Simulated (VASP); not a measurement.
# Ga2Sb2CO in VASP: a series of runs

Ga2Sb2CO is run at these levels: PBE+D3(BJ); tasks: single point.

Everything below comes from runs of VASP 6.6.1. Logs are shortened: lines on timing, memory, paths and dates and some standing lists are left out, and cuts for length are marked.

### 1 The cell of the first run

The cell holds a slab with vacuum, 6 atoms: a = 4.334 Å, b = 4.334 Å, c = 23.620 Å, α = 90.00°, β = 90.00°, γ = 120.00°.

### 2 Single point, PBE+D3(BJ)

Contents of INCAR:

```
  PREC = Accurate
  ENCUT = 520
  EDIFF = 1E-6
  ISMEAR = 0
  SIGMA = 0.1
  LREAL = F
  LASPH = T
  NELM = 80
  ALGO = Normal
  ISIF = 2
  LWAVE = F
  LCHARG = F
  LDIPOL = T
  IDIPOL = 3
  DIPOL = 0.5 0.5 0.348
  GGA = PE
  IVDW = 12
  NBANDS = 32
```

Contents of KPOINTS:

```
regular mesh
0
Gamma
  6 6 1
```

Contents of POSCAR:

```
Ga2Sb2CO
1.0
    4.3343814647      0.0000000000      0.0000000000
   -2.1671907324      3.7536844581      0.0000000000
    0.0000000000      0.0000000000     23.6197422994
Sb Ga O C
2 2 1 1
Direct
    0.0000000000      0.0000000000      0.1693498578
    0.3333333333      0.6666666667      0.3259656336
    0.3333333333      0.6666666667      0.2068080104
    0.6666666667      0.3333333333      0.3585874135
    0.8888888889      1.2222222222      0.4898335533
    0.8888888889      1.2222222222      0.5385216375
```

Potentials or basis: VASP PAW PBE potentials, release 64 (Sb, Ga_d, O, C).

Command:

```
cat potpaw_PBE.64/Sb/POTCAR potpaw_PBE.64/Ga_d/POTCAR potpaw_PBE.64/O/POTCAR potpaw_PBE.64/C/POTCAR > POTCAR
mpirun -np 1 vasp_std > vasp.out
```

OUTCAR:

```text
PREC = Accurate
   ENCUT = 520
   EDIFF = 1E-6
   ISMEAR = 0
   LREAL = F
   LASPH = T
   NELM = 80
   ISIF = 2
   GGA = PE
   IVDW = 12
 IVDW          = 12

 ion  position               nearest neighbor table
   1  0.000  0.000  0.169-   3 2.65   3 2.65   3 2.65
   2  0.333  0.667  0.326-   4 2.62   4 2.62   4 2.62   3 2.81
   3  0.333  0.667  0.207-   1 2.65   1 2.65   1 2.65   2 2.81
   4  0.667  0.333  0.359-   2 2.62   2 2.62   2 2.62
   5  0.889  0.222  0.490-   6 1.15
   6  0.889  0.222  0.539-   5 1.15

  LATTYP: Found a hexagonal cell.
 ALAT       =     4.3343814647
 C/A-ratio  =     5.4493916818

  Lattice vectors:

 A1 = (   4.3343814647,   0.0000000000,   0.0000000000)
 A2 = (  -2.1671907324,   3.7536844581,   0.0000000000)
 A3 = (   0.0000000000,   0.0000000000,  23.6197422994)

Analysis of symmetry for initial positions (statically):
=====================================================================
 Subroutine PRICEL returns:
 Original cell was already a primitive cell.

 Routine SETGRP: Setting up the symmetry group for a
 hexagonal supercell.

 Subroutine GETGRP returns: Found  1 space group operations
 (whereof  1 operations were pure point group operations)
 out of a pool of 24 trial point group operations.

The static configuration has the point symmetry C_1 .

Analysis of symmetry for dynamics (positions and initial velocities):
=====================================================================
 Subroutine PRICEL returns:
 Original cell was already a primitive cell.

 Routine SETGRP: Setting up the symmetry group for a
 hexagonal supercell.

 Subroutine GETGRP returns: Found  1 space group operations
 (whereof  1 operations were pure point group operations)
 out of a pool of 24 trial point group operations.

The dynamic configuration has the point symmetry C_1 .

 Subroutine INISYM returns: Found  1 space group operations
 (whereof  1 operations are pure point group operations),
 and found     1 'primitive' translations

----------------------------------------------------------------------------------------

                                     Primitive cell

  volume of cell :     384.2909

  direct lattice vectors                    reciprocal lattice vectors
     4.334381465  0.000000000  0.000000000     0.230713427  0.133202459  0.000000000
    -2.167190732  3.753684458  0.000000000     0.000000000  0.266404918  0.000000000
     0.000000000  0.000000000 23.619742299     0.000000000  0.000000000  0.042337464

  length of vectors
     4.334381465  4.334381465 23.619742299     0.266404918  0.266404918  0.042337464

  position of ions in fractional coordinates (direct lattice)
     0.000000000  0.000000000  0.169349858
     0.333333333  0.666666667  0.325965634
     0.333333333  0.666666667  0.206808010
     0.666666667  0.333333333  0.358587413
     0.888888889  0.222222222  0.489833553
     0.888888889  0.222222222  0.538521637

  ion indices of the primitive-cell ions
   primitive index   ion index
                 1           1
                 2           2
                 3           3
                 4           4
                 5           5
                 6           6

----------------------------------------------------------------------------------------

 KPOINTS: regular mesh

Automatic generation of k-mesh.
 Grid dimensions read from file:
 generate k-points for:    6    6    1

 Generating k-lattice:

  Cartesian coordinates                     Fractional coordinates (reciprocal lattice)
     0.038452238  0.022200410  0.000000000     0.166666667  0.000000000  0.000000000
     0.000000000  0.044400820  0.000000000     0.000000000  0.166666667  0.000000000
     0.000000000  0.000000000  0.042337464     0.000000000  0.000000000  1.000000000

  Length of vectors
     0.044400820  0.044400820  0.042337464

  Shift w.r.t. Gamma in fractional coordinates (k-lattice)
     0.000000000  0.000000000  0.000000000

 Subroutine IBZKPT returns following result:
 ===========================================

 Found     20 irreducible k-points:

 Following reciprocal coordinates:
            Coordinates               Weight
  0.000000  0.000000  0.000000      1.000000
  0.166667  0.000000  0.000000      2.000000
  0.000000  0.166667  0.000000      2.000000
 -0.166667  0.166667  0.000000      2.000000
  0.333333  0.000000  0.000000      2.000000
  0.000000  0.333333  0.000000      2.000000
[... 12 lines left out ...]
  0.500000 -0.166667  0.000000      2.000000
  0.333333  0.333333  0.000000      2.000000
   k-points           NKPTS =     20   k-points in BZ     NKDIM =     20   number of bands    NBANDS=     32
   number of dos      NEDOS =    301   number of ions     NIONS =      6
   total plane-waves  NPLWV = 184320
   dimension x,y,z NGX =    32 NGY =   32 NGZ =  180
   dimension x,y,z NGXF=    64 NGYF=   64 NGZF=  360
   ions per type =               2   2   1   1
   NGX,Y,Z   is equivalent  to a cutoff of  12.27, 12.27, 12.67 a.u.
   NGXF,Y,Z  is equivalent  to a cutoff of  24.55, 24.55, 25.34 a.u.
 SYSTEM =  unknown system
   PREC   = accura    normal or accurate (medium, high low for compatibility)
   ISTART =      0    job   : 0-new  1-cont  2-samecut
   ICHARG =      2    charge: 1-file 2-atom 10-const
   ISPIN  =      1    spin polarized calculation?
   LNONCOLLINEAR =      F non collinear calculations
   LSORBIT =      F    spin-orbit coupling
   LASPH  =      T    aspherical Exc in radial PAW
   ENCUT  =  520.0 eV  38.22 Ry    6.18 a.u.   8.06  8.06 43.92*2*pi/ulx,y,z
   NELM   =     80;   NELMIN=  2; NELMDL= -5     # of ELM steps
   EDIFF  = 0.1E-05   stopping-criterion for ELM
   LREAL  =      F    real-space projection
   EDIFFG = 0.1E-04   stopping-criterion for IOM
   NSW    =      0    number of steps for IOM
   IBRION =     -1    ionic relax: 0-MD 1-quasi-New 2-CG
   NFREE  =      0    steps in history (QN), initial steepest desc. (CG)
   ISIF   =      2    stress and relaxation
   ISYM   =      2    0-nonsym 1-usesym 2-fastsym
   POTIM  = 0.5000    time-step for ionic-motion
   TEBEG  =    0.0;   TEEND  =   0.0 temperature during run
   PSTRESS=    0.0 pullay stress
   NELECT =      46.0000    total number of electrons
   NUPDOWN=      -1.0000    fix difference up-down
   EMIN   =  10.00;   EMAX   =-10.00  energy-range for DOS
   EFERMI =   0.00;   METHOD = LEGACY
   ISMEAR =     0;   SIGMA  =   0.10  broadening in eV -4-tet -1-fermi 0-gaus
   EFERMI_NEDOS =   21; number of points for ismear=-14 and -15
   IALGO  =     38    algorithm
   IMIX   =      4    mixing-type and parameters
     AMIX     =   0.40;   BMIX     =  1.00
     AMIX_MAG =   1.60;   BMIX_MAG =  1.00
  volume/ion in A,a.u.               =      64.05       432.22
  Fermi-wavevector in a.u.,A,eV,Ry     =   0.806815  1.524660  8.856724  0.650951
  Thomas-Fermi vector in A             =   1.915318
   LORBIT       =      0    0 simple, 1 ext, 2 COOP (PROOUT), +10 PAW based schemes
   GGA     = PE    functional components
   LHFCALC =     F    Hartree Fock is set to
   AEXX    =    0.0000 exact exchange contribution
   IVDW    =    12    specifies the selected vdW correction
   LEPSILON=     F    determine dielectric tensor
   LRPA    =     F    only Hartree local field effects (RPA)
 non-spin polarized calculation
 Gauss-broadening in eV      SIGMA  =   0.10
  energy-cutoff  :      520.00
  volume of cell :      384.29
 maximum number of plane-waves:     10378
   NGX = 17   NGY = 17   NGZ = 87

 dipolmoment           0.000000      0.000000      0.000048 electrons x Angstroem

 number of electron      46.0000007 magnetization

 dipolmoment           0.000000      0.000000     -0.107973 electrons x Angstroem

 Free energy of the ion-electron system (eV)
  ---------------------------------------------------
  ext. energy  EPLUGINS =         0.00000000
  ---------------------------------------------------
  free energy    TOTEN  =       -28.24441312 eV

  energy without entropy =      -28.23774745  energy(sigma->0) =      -28.24108028

 E-fermi :  -0.9388     XC(G=0):  -4.1127

 val. band max:       -0.9549038504   @ k =   0.0000   0.0000   0.0000
 cond. band min:      -0.9157123787   @ k =   0.3333   0.3333   0.0000
 fundamental gap:      0.0391914717
 Fermi energy:        -0.9388038207

 k-point     1 :       0.0000    0.0000    0.0000
  band No.  band energies     occupation
      1     -26.9427      2.00000
      2     -16.5126      2.00000
      3     -16.4664      2.00000
      4     -16.4644      2.00000
      5     -16.4034      2.00000
      6     -16.4019      2.00000
[... 24 lines left out ...]
     31       2.4084      0.00000
     32       2.8053      0.00000

 k-point     2 :       0.1667    0.0000    0.0000
  band No.  band energies     occupation
      1     -26.9410      2.00000
      2     -16.5088      2.00000
      3     -16.4693      2.00000
      4     -16.4660      2.00000
      5     -16.4056      2.00000
      6     -16.3980      2.00000
[... 24 lines left out ...]
     31       2.8738      0.00000
     32       2.9933      0.00000
[... 593 lines left out ...]
     31       3.8113      0.00000
     32       4.1806      0.00000

 k-point    20 :       0.3333    0.3333    0.0000
  band No.  band energies     occupation
      1     -26.9348      2.00000
      2     -16.4916      2.00000
      3     -16.4860      2.00000
      4     -16.4686      2.00000
      5     -16.4109      2.00000
      6     -16.3867      2.00000
[... 24 lines left out ...]
     31       4.3675      0.00000
     32       4.5901      0.00000

------------------------ aborting loop because EDIFF is reached ----------------------------------------

 vacuum level on the upper side and lower side of the slab       (xc-potential included)        -0.597         0.574

 Edisp (eV)   -0.99983

 E8    (eV) :    -0.4648

  FORCE on cell =-STRESS in cart. coord.  units (eV):
  Direction    XX          YY          ZZ          XY          YZ          ZX
  --------------------------------------------------------------------------------------
  -------------------------------------------------------------------------------------
  Total      -0.02509    -0.05485    -0.91051    -0.01221    -0.04884     0.05506
  in kB      -0.10462    -0.22867    -3.79608    -0.05092    -0.20360     0.22956
  external pressure =       -1.38 kB  Pullay stress =        0.00 kB

 VOLUME and BASIS-vectors are now :
 -----------------------------------------------------------------------------
  energy-cutoff  :      520.00
  volume of cell :      384.29
      direct lattice vectors                 reciprocal lattice vectors
     4.334381465  0.000000000  0.000000000     0.230713427  0.133202459  0.000000000
    -2.167190732  3.753684458  0.000000000     0.000000000  0.266404918  0.000000000
     0.000000000  0.000000000 23.619742299     0.000000000  0.000000000  0.042337464

 POSITION                                       TOTAL-FORCE (eV/Angst)
 -----------------------------------------------------------------------------------
      0.00000      0.00000      4.00000         0.002440      0.001521      0.160424
     -0.00000      2.50246      7.69922        -0.008119      0.005210     -0.021107
     -0.00000      2.50246      4.88475        -0.000108     -0.000257     -0.138140
      2.16719      1.25123      8.46974        -0.017018      0.008637     -0.029993
      3.37119      0.83415     11.56974         0.031438     -0.020889      0.674436
      3.37119      0.83415     12.71974        -0.008632      0.005779     -0.645620
 -----------------------------------------------------------------------------------
    total drift:                                0.000413     -0.000241     -0.000763

  FREE ENERGIE OF THE ION-ELECTRON SYSTEM (eV)
  ---------------------------------------------------
  free  energy   TOTEN  =       -29.2442403683 eV

  energy  without entropy=      -29.2375747045  energy(sigma->0) =      -29.24090754

 vacuum level on the upper side and lower side of the slab         2.738         3.939
```

Wall time 3.3 min (1 thread of Intel Xeon 6975P-C (Granite Rapids), shared host); peak memory 0.6 GiB.

Results:

```yaml
Free_energy: -29.2442 eV
Largest_force: 0.675 eV/Å
Band_gap_on_the_k_mesh: 0.04 eV (least direct gap 0.12 eV)
Dispersion_energy_per_atom: -0.167 eV
```

Forces in eV/Å, atoms in the order of the input:
```
Sb   0.002  0.002  0.160
Sb  -0.008  0.005 -0.021
Ga   0.000  0.000 -0.138
Ga  -0.017  0.009 -0.030
O    0.031 -0.021  0.674
C   -0.009  0.006 -0.646
```

Levels at points of the mesh, in eV from the valence-band top:
```tsv
k point	band 20	band 21	band 22	band 23	band 24	band 25	band 26	band 27
(0.00, 0.00, 0.00)	-1.14	-1.14	0.00	0.00	0.12	0.89	1.33	1.34
(0.50, 0.00, 0.00)	-2.54	-2.48	-1.30	-1.19	0.39	0.60	1.17	1.22
(0.00, 0.50, 0.00)	-2.54	-2.48	-1.30	-1.19	0.42	0.57	1.17	1.22
(0.50, 0.50, 0.00)	-2.52	-2.48	-1.30	-1.19	0.32	0.64	1.16	1.21
```

Caveat: spin-orbit coupling is left out, which moves the levels of the heavy elements.

### 3 Single point, PBE+D3(BJ)

Contents of INCAR:

```
ALGO = Normal ; DIPOL = 0.5 0.5 0.348
EDIFF = 1E-7 ; ENCUT = 520
GGA = PE ; IDIPOL = 3
ISIF = 2 ; ISMEAR = 0
IVDW = 12 ; LASPH = True
LCHARG = False ; LDIPOL = True
LREAL = False ; LWAVE = False
NBANDS = 32 ; NELM = 80
PREC = Accurate ; SIGMA = 0.1
```

Contents of KPOINTS:

```
k-points
0
Gamma
  6 6 1
```

POSCAR, as its differences from that of step 2:

```diff
@@ -12,3 +12,3 @@
     0.6666666667      0.3333333333      0.3585874135
-    0.8888888889      1.2222222222      0.4898335533
-    0.8888888889      1.2222222222      0.5385216375
+    1.5555555556      0.5555555556      0.4898335533
+    1.5555555556      0.5555555556      0.5385216375
```

Potentials or basis: VASP PAW PBE potentials, release 64 (Sb, Ga_d, O, C).

Command:

```
cat potpaw_PBE.64/Sb/POTCAR potpaw_PBE.64/Ga_d/POTCAR potpaw_PBE.64/O/POTCAR potpaw_PBE.64/C/POTCAR > POTCAR
mpirun -np 1 vasp_std > vasp.out
```

It took 3.5 min on 1 thread of Intel Xeon 6975P-C (Granite Rapids), shared host; peak memory 0.63 GiB.

The run converged. Its results:

```yaml
Free_energy: -29.2354 eV
Largest_force: 0.699 eV/Å
Band_gap_on_the_k_mesh: 0.04 eV (least direct gap 0.13 eV)
Dispersion_energy_per_atom: -0.167 eV
```

Forces on the atoms (eV/Å):
```
Sb  -0.008  0.003  0.158
Sb   0.002 -0.005 -0.043
Ga   0.001  0.000 -0.132
Ga   0.009 -0.011 -0.037
O   -0.006  0.018  0.699
C    0.002 -0.005 -0.645
```

Levels at points of the mesh, in eV from the valence-band top:
| k point | band 19 | band 20 | band 21 | band 22 | band 23 | band 24 | band 25 | band 26 | band 27 | band 28 |
| --- | --- | --- | --- | --- | --- | --- | --- | --- | --- | --- |
| (0.00, 0.00, 0.00) | -2.09 | -1.14 | -1.14 | 0.00 | 0.00 | 0.13 | 0.88 | 1.31 | 1.31 | 1.81 |
| (0.50, 0.00, 0.00) | -5.83 | -2.53 | -2.48 | -1.30 | -1.18 | 0.37 | 0.56 | 1.15 | 1.21 | 1.65 |
| (0.00, 0.50, 0.00) | -5.83 | -2.52 | -2.48 | -1.30 | -1.19 | 0.33 | 0.59 | 1.14 | 1.22 | 1.65 |
| (0.50, 0.50, 0.00) | -5.83 | -2.54 | -2.48 | -1.30 | -1.20 | 0.36 | 0.61 | 1.17 | 1.18 | 1.69 |

Caveat: spin-orbit coupling is left out, which moves the levels of the heavy elements.

### 4 Single point, PBE+D3(BJ)

Contents of INCAR:

```
PREC     = Accurate       # precision mode
ENCUT    = 520            # plane-wave cutoff, eV
EDIFF    = 1E-6           # SCF threshold, eV
ISMEAR   = 0              # smearing method
SIGMA    = 0.1            # smearing width, eV
LREAL    = False          # projectors in reciprocal space
LASPH    = True           # aspherical terms in the spheres
NELM     = 60             # most SCF steps
ALGO     = Normal         # electronic algorithm
ISIF     = 2              # what is computed and relaxed
LWAVE    = False          # write WAVECAR
LCHARG   = False          # write CHGCAR
LDIPOL   = True         
IDIPOL   = 3            
DIPOL    = 0.5 0.5 0.348
GGA      = PE             # functional
IVDW     = 12             # dispersion correction
NBANDS   = 32             # bands
```

Contents of KPOINTS:

```
Automatic mesh
0
Gamma
  6 6 1
```

POSCAR, as its differences from that of step 3:

```diff
@@ -12,3 +12,3 @@
     0.6666666667      0.3333333333      0.3585874135
-    1.5555555556      0.5555555556      0.4898335533
-    1.5555555556      0.5555555556      0.5385216375
+    0.7777777778      0.7777777778      0.4898335533
+    0.7777777778      0.7777777778      0.5385216375
```

Command:

```
cat potpaw_PBE.64/Sb/POTCAR potpaw_PBE.64/Ga_d/POTCAR potpaw_PBE.64/O/POTCAR potpaw_PBE.64/C/POTCAR > POTCAR
mpirun -np 1 vasp_std > vasp.out
```

It took 3.6 min on 1 thread of Intel Xeon 6975P-C (Granite Rapids), shared host; peak memory 0.62 GiB.

The run converged. Its results:

| Property | Result |
| --- | --- |
| Free energy | -29.2530 eV |
| Largest force | 0.661 eV/Å |
| Band gap on the k mesh | 0.03 eV (least direct gap 0.15 eV) |
| Dispersion energy per atom | -0.167 eV |

Forces on the atoms (eV/Å):
```
Sb  -0.004 -0.001  0.157
Sb  -0.002 -0.007 -0.027
Ga   0.000  0.000 -0.131
Ga  -0.002 -0.012 -0.001
O    0.010  0.026  0.660
C   -0.003 -0.006 -0.658
```

Levels at points of the mesh, in eV from the valence-band top:
| k point | band 19 | band 20 | band 21 | band 22 | band 23 | band 24 | band 25 | band 26 | band 27 | band 28 |
| --- | --- | --- | --- | --- | --- | --- | --- | --- | --- | --- |
| (0.00, 0.00, 0.00) | -2.09 | -1.12 | -1.12 | 0.00 | 0.00 | 0.15 | 0.88 | 1.44 | 1.45 | 1.80 |
| (0.50, 0.00, 0.00) | -5.70 | -2.53 | -2.46 | -1.30 | -1.18 | 0.42 | 0.67 | 1.20 | 1.31 | 1.67 |
| (0.00, 0.50, 0.00) | -5.70 | -2.51 | -2.46 | -1.30 | -1.19 | 0.34 | 0.72 | 1.18 | 1.31 | 1.67 |
| (0.50, 0.50, 0.00) | -5.70 | -2.52 | -2.46 | -1.30 | -1.19 | 0.38 | 0.70 | 1.19 | 1.32 | 1.69 |

Caveat: spin-orbit coupling is left out, which moves the levels of the heavy elements.

### 5 Single point, PBE+D3(BJ)

Contents of INCAR:

```
PREC = Accurate ; ENCUT = 520
EDIFF = 1E-6 ; ISMEAR = 0
SIGMA = 0.1 ; LREAL = False
LASPH = True ; NELM = 100
ALGO = Normal ; ISIF = 2
LWAVE = False ; LCHARG = False
LDIPOL = True ; IDIPOL = 3
DIPOL = 0.5 0.5 0.348 ; GGA = PE
IVDW = 12 ; NBANDS = 32
```

Contents of KPOINTS:

```
regular mesh
0
Gamma
  6 6 1
```

POSCAR, as its differences from that of step 4:

```diff
@@ -12,3 +12,3 @@
     0.6666666667      0.3333333333      0.3585874135
-    0.7777777778      0.7777777778      0.4898335533
-    0.7777777778      0.7777777778      0.5385216375
+    1.1111111111      0.4444444444      0.4898335533
+    1.1111111111      0.4444444444      0.5385216375
```

Command:

```
cat potpaw_PBE.64/Sb/POTCAR potpaw_PBE.64/Ga_d/POTCAR potpaw_PBE.64/O/POTCAR potpaw_PBE.64/C/POTCAR > POTCAR
mpirun -np 1 vasp_std > vasp.out
```

Wall time 3.6 min (1 thread of Intel Xeon 6975P-C (Granite Rapids), shared host); peak memory 0.63 GiB.

The run converged. Its results:

| Item | Value |
| --- | --- |
| Free energy | -29.2408 eV |
| Largest force | 0.691 eV/Å |
| Band gap on the k mesh | 0.03 eV (least direct gap 0.16 eV) |
| Dispersion energy per atom | -0.167 eV |

Forces on the atoms (eV/Å):
```
Sb   0.004  0.006  0.153
Sb  -0.004  0.003 -0.059
Ga  -0.001 -0.001 -0.122
Ga  -0.008  0.002 -0.009
O    0.011 -0.014  0.691
C   -0.002  0.004 -0.655
```

Levels at points of the mesh, in eV from the valence-band top:
```tsv
k point	band 21	band 22	band 23	band 24	band 25	band 26
(0.00, 0.00, 0.00)	-1.12	0.00	0.00	0.16	0.88	1.41
(0.50, 0.00, 0.00)	-2.46	-1.30	-1.20	0.36	0.69	1.19
(0.00, 0.50, 0.00)	-2.46	-1.30	-1.18	0.39	0.64	1.19
(0.50, 0.50, 0.00)	-2.46	-1.30	-1.19	0.34	0.68	1.18
```

Caveat: spin-orbit coupling is left out, which moves the levels of the heavy elements.

(Part 1 of 2 ends here.)
